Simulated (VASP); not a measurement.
Here is a VASP 6.6.1 calculation.

Contents of INCAR:

```
SYSTEM = Lu
PREC = Accurate
ENCUT = 520
EDIFF = 1E-6
ISMEAR = -1
SIGMA = 0.1
LREAL = .FALSE.
LASPH = .TRUE.
NELM = 100
ALGO = Normal
ISIF = 2
LWAVE = .FALSE.
LCHARG = .FALSE.
GGA = RP
NBANDS = 32
```

Contents of KPOINTS:

```
Automatic mesh
0
G
  17 17 9
  0 0 0
```

Contents of POSCAR:

```
Lu
1.0
    3.6029378569      0.0000000000      0.0000000000
   -1.8014689285      3.1202357124      0.0000000000
    0.0000000000      0.0000000000      5.6527296737
Lu
2
Direct
    0.3333333333      0.6666666667      0.2500000000
    0.6666666667      0.3333333333      0.7500000000
```

Potentials or basis: VASP PAW PBE potentials, release 64 (Lu).

The run is started by

```sh
$ cat potpaw_PBE.64/Lu/POTCAR > POTCAR
$ mpirun -np 1 vasp_std > vasp.out
```

(1) What does it give for the pressure?

(2) Estimate the band gap on the k mesh.

Results:

(1) -1.5 GPa.

(2) zero (bands 25 and 26 overlap by 1.50 eV).

Caveat: the PAW data sets were made with another functional, which shifts forces and pressure a little; spin-orbit coupling is left out, which moves the levels of the heavy elements.

Time and hardware: the RPBE single point behind this (2 atoms in its input) needed 5.7 min (wall time) on one MPI rank of Intel Xeon Platinum 8259CL (Skylake/Cascade Lake). The host was shared with other jobs, which can slow a run.
